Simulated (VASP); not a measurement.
# Ga2O3 (C2/m) in VASP: settings compared, part 2 of 2

VASP 6.6.1. The steps go on from the part before.

## (3) Single point, r2SCAN

POSCAR is that of step 2.

The input, INCAR.step1:

```
  PREC = Accurate
  ENCUT = 520
  ISMEAR = -1
  SIGMA = 0.05
  LREAL = Auto
  LASPH = True
  NELM = 100
  NBANDS = 594
  GGA = PE
  ALGO = Normal
  EDIFF = 1E-4
  LWAVE = True
  LCHARG = False
  LUSENCCL = False
```

The input, INCAR.step2:

```
  PREC = Accurate
  ENCUT = 520
  EDIFF = 1E-6
  ISMEAR = -1
  SIGMA = 0.05
  LREAL = Auto
  LASPH = True
  NELM = 100
  ALGO = Normal
  ISIF = 2
  LWAVE = False
  LCHARG = True
  METAGGA = R2SCAN
  LMIXTAU = True
  LELF = True
  LVHAR = True
  NBANDS = 594
  ISTART = 1
  LUSENCCL = False
```

The input, KPOINTS:

```
regular mesh
0
Gamma
  1 1 1
```

Potentials or basis: VASP PAW PBE potentials, release 64 (Ga_d, O).

Started as:

```sh
$ cat potpaw_PBE.64/Ga_d/POTCAR potpaw_PBE.64/O/POTCAR > POTCAR
$ cp INCAR.step1 INCAR
$ mpirun -np 1 vasp_gam > vasp.out
$ cp INCAR.step2 INCAR
$ mpirun -np 1 vasp_gam > vasp.out
```

OUTCAR:

```text
PREC = Accurate
   ENCUT = 520
   EDIFF = 1E-6
   ISMEAR = -1
   LREAL = Auto
   LASPH = True
   NELM = 100
   ISIF = 2
   METAGGA = R2SCAN
   ISTART = 1

 ion  position               nearest neighbor table
   1  0.410  0.167  0.102-  50 1.84  93 1.84  91 1.84  55 1.87
   2  0.410  0.167  0.602-  49 1.84  94 1.84  92 1.84  56 1.87
   3  0.410  0.500  0.102-  52 1.84  93 1.84  95 1.84  57 1.87
   4  0.410  0.500  0.602-  51 1.84  94 1.84  96 1.84  58 1.87
   5  0.410  0.833  0.102-  54 1.84  95 1.84  91 1.84  59 1.87
   6  0.410  0.833  0.602-  53 1.84  96 1.84  92 1.84  60 1.87
   7  0.159  0.167  0.157- 115 1.94  69 1.95  67 1.95  55 2.02  81 2.08  79 2.08
   8  0.159  0.167  0.657- 116 1.94  70 1.95  68 1.95  56 2.02  82 2.08  80 2.08
   9  0.159  0.500  0.157- 117 1.94  71 1.95  69 1.95  57 2.02  83 2.08  81 2.08
  10  0.159  0.500  0.657- 118 1.94  72 1.95  70 1.95  58 2.02  84 2.08  82 2.08
  11  0.159  0.833  0.157- 119 1.94  71 1.95  67 1.95  59 2.02  83 2.08  79 2.08
  12  0.159  0.833  0.657- 120 1.94  72 1.95  68 1.95  60 2.02  84 2.08  80 2.08
  13  0.090  0.000  0.398-  68 1.84  65 1.84  61 1.84  79 1.87
  14  0.090  0.000  0.898-  67 1.84  66 1.84  62 1.84  80 1.87
  15  0.090  0.333  0.398-  70 1.84  61 1.84  63 1.84  81 1.87
  16  0.090  0.333  0.898-  69 1.84  62 1.84  64 1.84  82 1.87
  17  0.090  0.667  0.398-  72 1.84  65 1.84  63 1.84  83 1.87
[... 89 lines left out ...]
 107  0.665  0.833  0.055-  42 1.84  29 1.95  25 1.95
 108  0.665  0.833  0.555-  41 1.84  30 1.95  26 1.95
 109  0.673  0.167  0.281-  37 1.87  43 2.02  27 2.08  25 2.08
 110  0.673  0.167  0.781-  38 1.87  44 2.02  28 2.08  26 2.08
 111  0.673  0.500  0.281-  39 1.87  45 2.02  27 2.08  29 2.08
 112  0.673  0.500  0.781-  40 1.87  46 2.02  28 2.08  30 2.08
 113  0.673  0.833  0.281-  41 1.87  47 2.02  29 2.08  25 2.08
 114  0.673  0.833  0.781-  42 1.87  48 2.02  30 2.08  26 2.08
 115  0.996  0.167  0.128-  21 1.84  19 1.84   7 1.94
 116  0.996  0.167  0.628-  22 1.84  20 1.84   8 1.94
 117  0.996  0.500  0.128-  21 1.84  23 1.84   9 1.94
 118  0.996  0.500  0.628-  22 1.84  24 1.84  10 1.94
 119  0.996  0.833  0.128-  23 1.84  19 1.84  11 1.94
 120  0.996  0.833  0.628-  24 1.84  20 1.84  12 1.94

  LATTYP: Found a simple monoclinic cell.
 ALAT       =    11.6209665896
 B/A-ratio  =     0.7866616713
 C/A-ratio  =     1.0564934454
 COS(beta)  =    -0.2371899453

  Lattice vectors:
[... 177 lines left out ...]
   IVDW    =     0    specifies the selected vdW correction
   LEPSILON=     F    determine dielectric tensor
   LRPA    =     F    only Hartree local field effects (RPA)
 non-spin polarized calculation
  energy-cutoff  :      520.00
  volume of cell :     1267.09
 maximum number of plane-waves:     17050
 NGX is ok and might be reduce to    90

 number of electron    1056.0000129 magnetization

 Free energy of the ion-electron system (eV)
  ---------------------------------------------------
  ext. energy  EPLUGINS =         0.00000000
  ---------------------------------------------------
  free energy    TOTEN  =     -1227.87394517 eV

  energy without entropy =    -1227.87394517  energy(sigma->0) =    -1227.87394517

 E-fermi :   4.6842     XC(G=0): -12.4812

 val. band max:        3.3598680375   @ k =   0.0000   0.0000   0.0000
 cond. band min:       6.3155836959   @ k =   0.0000   0.0000   0.0000
 fundamental gap:      2.9557156584
 Fermi energy:         4.6841659217

 k-point     1 :       0.0000    0.0000    0.0000
  band No.  band energies     occupation
      1     -16.4159      2.00000
      2     -16.1483      2.00000
      3     -16.0716      2.00000
      4     -16.0153      2.00000
      5     -15.9189      2.00000
      6     -15.7486      2.00000
[... 532 lines left out ...]
    539       9.8157      0.00000
    540       9.8552      0.00000
 [bands above 540 left out]

------------------------ aborting loop because EDIFF is reached ----------------------------------------

  FORCE on cell =-STRESS in cart. coord.  units (eV):
  Direction    XX          YY          ZZ          XY          YZ          ZX
  --------------------------------------------------------------------------------------
  -------------------------------------------------------------------------------------
  Total       -1.7488547      8.4448455      5.1765588      0.0000000      0.0000000     -1.5728672
  in kB       -2.2113443     10.6781088      6.5455144      0.0000000      0.0000000     -1.9888163
  external PRESSURE =       5.0040929 kB  Pullay stress =       0.0000000 kB

 VOLUME and BASIS-vectors are now :
 -----------------------------------------------------------------------------
  energy-cutoff  :      520.00
  volume of cell :     1267.09
      direct lattice vectors                 reciprocal lattice vectors
    12.277475000  0.000000000  0.000875000     0.081448555 -0.000000000  0.019892418
     0.000000000  9.141769000  0.000000000     0.000000000  0.109388019 -0.000000000
    -2.757181000  0.000000000 11.289146000    -0.000006313  0.000000000  0.088579118

 POSITION                                       TOTAL-FORCE (eV/Angst)
 -----------------------------------------------------------------------------------
      4.74564      1.52363      1.15590        -0.061609      0.000000      0.007275
      3.36705      1.52363      6.80048        -0.061609      0.000000      0.007275
      4.74564      4.57088      1.15590        -0.061609      0.000000      0.007275
      3.36705      4.57088      6.80048        -0.061609      0.000000      0.007275
      4.74564      7.61814      1.15590        -0.061609      0.000000      0.007275
      3.36705      7.61814      6.80048        -0.061609      0.000000      0.007275
[... 112 lines left out ...]
     11.87888      7.61814      1.44571         0.058768     -0.000000     -0.016139
     10.50029      7.61814      7.09029         0.058768      0.000000     -0.016139
 -----------------------------------------------------------------------------------
    total drift:                               -0.000000      0.000000      0.000000

  FREE ENERGIE OF THE ION-ELECTRON SYSTEM (eV)
  ---------------------------------------------------
  free  energy   TOTEN  =     -1227.8739451671 eV

  energy  without entropy=    -1227.8739451671  energy(sigma->0) =    -1227.87394517
```

OSZICAR.step1:

```text
N       E                     dE             d eps       ncg     rms          rms(c)
DAV:   1     0.324987140364E+05    0.32499E+05   -0.40203E+05  1340   0.361E+03
DAV:   2     0.806511053474E+04   -0.24434E+05   -0.23618E+05  1188   0.103E+03
DAV:   3     0.530106890872E+03   -0.75350E+04   -0.71171E+04  1556   0.395E+02
DAV:   4    -0.731026216389E+03   -0.12611E+04   -0.12371E+04  1472   0.168E+02
DAV:   5    -0.822233470783E+03   -0.91207E+02   -0.90489E+02  1640   0.490E+01    0.602E+01
DAV:   6    -0.709848831114E+03    0.11238E+03   -0.46628E+02  2160   0.669E+01    0.168E+01
DAV:   7    -0.713534631835E+03   -0.36858E+01   -0.57856E+01  1344   0.123E+01    0.119E+01
DAV:   8    -0.713463182302E+03    0.71450E-01   -0.88324E+00  1744   0.102E+01    0.344E+00
DAV:   9    -0.713197816509E+03    0.26537E+00   -0.23544E+00  1640   0.748E+00    0.826E-01
DAV:  10    -0.713226350777E+03   -0.28534E-01   -0.41877E-01  1856   0.197E+00    0.463E-01
DAV:  11    -0.713234868220E+03   -0.85174E-02   -0.71105E-02  1360   0.113E+00    0.362E-01
DAV:  12    -0.713236755222E+03   -0.18870E-02   -0.25942E-02  1544   0.830E-01    0.143E-01
DAV:  13    -0.713237025141E+03   -0.26992E-03   -0.11161E-02  1736   0.381E-01    0.776E-02
DAV:  14    -0.713237171073E+03   -0.14593E-03   -0.26246E-03  1560   0.214E-01    0.431E-02
DAV:  15    -0.713237193604E+03   -0.22531E-04   -0.12611E-03  1496   0.125E-01    0.394E-02
DAV:  16    -0.713237193452E+03    0.15223E-06   -0.32187E-04   928   0.694E-02
   1 F= -.71323719E+03 E0= -.71323719E+03  d E =-.801413E-09
```

It took 14 min on 1 × NVIDIA H100 80GB with 1 thread of Intel Xeon Platinum 8481C at 2.70GHz (Sapphire Rapids), shared host; peak memory 2 GiB.

What came out:

| Property | Result |
| --- | --- |
| Free energy | -1227.8739 eV |
| Pressure | 0.5 GPa |
| Largest force | 0.078 eV/Å |
| Band gap on the k mesh | 2.96 eV |

Forces on the atoms (eV/Å):
```
Ga  -0.062  0.000  0.007
Ga  -0.062  0.000  0.007
Ga  -0.062  0.000  0.007
Ga  -0.062  0.000  0.007
Ga  -0.062  0.000  0.007
Ga  -0.062  0.000  0.007
Ga   0.031  0.000  0.046
Ga   0.031  0.000  0.046
Ga   0.031  0.000  0.046
Ga   0.031  0.000  0.046
Ga   0.031  0.000  0.046
Ga   0.031  0.000  0.046
Ga   0.062  0.000 -0.007
Ga   0.062  0.000 -0.007
Ga   0.062  0.000 -0.007
Ga   0.062  0.000 -0.007
Ga   0.062  0.000 -0.007
Ga   0.062  0.000 -0.007
Ga  -0.062  0.000  0.007
Ga  -0.062  0.000  0.007
Ga  -0.062  0.000  0.007
Ga  -0.062  0.000  0.007
Ga  -0.062  0.000  0.007
Ga  -0.062  0.000  0.007
Ga   0.031  0.000  0.046
Ga   0.031  0.000  0.046
Ga   0.031  0.000  0.046
Ga   0.031  0.000  0.046
Ga   0.031  0.000  0.046
Ga   0.031  0.000  0.046
Ga  -0.031  0.000 -0.046
Ga  -0.031  0.000 -0.046
Ga  -0.031  0.000 -0.046
Ga  -0.031  0.000 -0.046
Ga  -0.031  0.000 -0.046
Ga  -0.031  0.000 -0.046
Ga   0.062  0.000 -0.007
Ga   0.062  0.000 -0.007
Ga   0.062  0.000 -0.007
Ga   0.062  0.000 -0.007
Ga   0.062  0.000 -0.007
Ga   0.062  0.000 -0.007
Ga  -0.031  0.000 -0.046
Ga  -0.031  0.000 -0.046
Ga  -0.031  0.000 -0.046
Ga  -0.031  0.000 -0.046
Ga  -0.031  0.000 -0.046
Ga  -0.031  0.000 -0.046
O    0.058  0.000  0.052
O    0.058  0.000  0.052
O    0.058  0.000  0.052
O    0.058  0.000  0.052
O    0.058  0.000  0.052
O    0.058  0.000  0.052
O    0.008  0.000 -0.033
O    0.008  0.000 -0.033
O    0.008  0.000 -0.033
O    0.008  0.000 -0.033
O    0.008  0.000 -0.033
O    0.008  0.000 -0.033
O   -0.059  0.000  0.016
O   -0.059  0.000  0.016
O   -0.059  0.000  0.016
O   -0.059  0.000  0.016
O   -0.059  0.000  0.016
O   -0.059  0.000  0.016
O   -0.058  0.000 -0.052
O   -0.058  0.000 -0.052
O   -0.058  0.000 -0.052
O   -0.058  0.000 -0.052
O   -0.058  0.000 -0.052
O   -0.058  0.000 -0.052
O    0.058  0.000  0.052
O    0.058  0.000  0.052
O    0.058  0.000  0.052
O    0.058  0.000  0.052
O    0.058  0.000  0.052
O    0.058  0.000  0.052
O   -0.008  0.000  0.033
O   -0.008  0.000  0.033
O   -0.008  0.000  0.033
O   -0.008  0.000  0.033
O   -0.008  0.000  0.033
O   -0.008  0.000  0.033
O    0.008  0.000 -0.033
O    0.008  0.000 -0.033
O    0.008  0.000 -0.033
O    0.008  0.000 -0.033
O    0.008  0.000 -0.033
O    0.008  0.000 -0.033
O    0.059  0.000 -0.016
O    0.059  0.000 -0.016
O    0.059  0.000 -0.016
O    0.059  0.000 -0.016
O    0.059  0.000 -0.016
O    0.059  0.000 -0.016
O   -0.059  0.000  0.016
O   -0.059  0.000  0.016
O   -0.059  0.000  0.016
O   -0.059  0.000  0.016
O   -0.059  0.000  0.016
O   -0.059  0.000  0.016
O   -0.058  0.000 -0.052
O   -0.058  0.000 -0.052
O   -0.058  0.000 -0.052
O   -0.058  0.000 -0.052
O   -0.058  0.000 -0.052
O   -0.058  0.000 -0.052
O   -0.008  0.000  0.033
O   -0.008  0.000  0.033
O   -0.008  0.000  0.033
O   -0.008  0.000  0.033
O   -0.008  0.000  0.033
O   -0.008  0.000  0.033
O    0.059  0.000 -0.016
O    0.059  0.000 -0.016
O    0.059  0.000 -0.016
O    0.059  0.000 -0.016
O    0.059  0.000 -0.016
O    0.059  0.000 -0.016
```

Caveat: the k points lie up to 0.69 Å⁻¹ apart; the PAW data sets were made with another functional, which shifts forces and pressure a little. A k mesh can miss the band edges.
